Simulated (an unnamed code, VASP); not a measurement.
# Ta3Cu in VASP and in the unnamed code

Contents of INCAR:

```
SYSTEM = Ta3Cu
PREC = Accurate
ENCUT = 600
EDIFF = 1E-6
ISMEAR = -1
SIGMA = 0.05
LREAL = .FALSE.
LASPH = .TRUE.
NELM = 80
ALGO = Fast
ISIF = 3
LWAVE = .FALSE.
LCHARG = .FALSE.
GGA = B5
ALDAX = 1.0
AGGAX = 1.0
AGGAC = 1.0
ALDAC = 0.0
IBRION = 2
NSW = 60
EDIFFG = -0.01
```

KPOINTS

```
regular mesh
0
G
  7 7 7
  0 0 0
```

The input POSCAR:

```
Ta3Cu
1.0
   -2.0065070000      2.0065070000      4.2081700000
    2.0065070000     -2.0065070000      4.2081700000
    2.0065070000      2.0065070000     -4.2081700000
Ta Cu
3 1
Direct
    0.5000000000      0.5000000000      0.0000000000
    0.2500000000      0.7500000000      0.5000000000
    0.7500000000      0.2500000000      0.5000000000
    0.0000000000      0.0000000000      0.0000000000
```

The input input.yaml:

```yaml
crystal:
  lattice:
    - [-2.006507, 2.006507, 4.20817]
    - [2.006507, -2.006507, 4.20817]
    - [2.006507, 2.006507, -4.20817]
  atoms:
    - { symbol: Ta, position: [0.5, 0.5, 0.0] }
    - { symbol: Ta, position: [0.25, 0.75, 0.5] }
    - { symbol: Ta, position: [0.75, 0.25, 0.5] }
    - { symbol: Cu, position: [0.0, 0.0, 0.0] }
hamiltonian:
  xc: blyp
  pseudopotentials: { kind: paw }
kpoints:
  mp_grid: { grid: [7, 7, 7] }
scf:
  occupations: { method: fermi_dirac, width: 0.05 }
output:
  forces: true
  stress: true
  eigenvalues: true
  write_density: true
  write_potential: true
  elf: true
  volumetric_format: npy
relax:
  f_tol: 0.01
  max_steps: 40
  cell: { stress_tol: 0.05 }
```

Alike in both runs: task relaxation of cell and atoms; functional BLYP; k mesh 7 × 7 × 7; occupations fermi-dirac, width 0.05 eV; no spin polarisation.

|  | VASP | unnamed code |
| --- | --- | --- |
| version | VASP 6.6.1 | unnamed code |
| potentials or method | VASP PAW PBE potentials, release 64 (Ta_pv, Cu) | unnamed-code PAW |
| plane-wave cutoff (eV) | 600 | 420 |
| valence electrons in the cell | 44 | 58 |

```csv
,VASP,unnamed code,unnamed code less VASP
"gap on the k mesh at the Fermi level, each at its own relaxed structure (eV)",none,none,-
relaxed volume (Å³/atom),17.67,17.58,-0.091
relaxed length of the cell vector where the two differ most in proportion (Å),5.130,5.126,-0.0045
```

VASP's potentials were made for PBE, not for BLYP. A gap of «none» marks a metal or a gap that the smearing closes. VASP's potentials hold 44 valence electrons a cell and the unnamed code's 58, so a difference there can come from the potentials and not from the codes.

Spin-orbit coupling is off throughout. Noted on the unnamed code's run: the plane-wave basis is chosen anew once the cell has moved, so the energies of steps on either side of that aren't comparable.

Run times:

|  | VASP | unnamed code |
| --- | --- | --- |
| wall time | not given | 21 s |
| run on | 1 core | 2 threads |
| processor | Intel Xeon Platinum 8259CL (Skylake/Cascade Lake) | Arm Neoverse V2 |
| launch command | `mpirun -np 1 vasp_std > vasp.out` | `dft run input.yaml --threads 2 --pin off --max-ram 5632MiB --backend cpu --events-out ev --progress --plain --runs-dir out` |

Each time is that of a single run on a host shared with other jobs, which can slow it. The unnamed code's time covers its whole relaxation, of 6 steps. The unnamed code was a development build. These times show the scale of the cost.
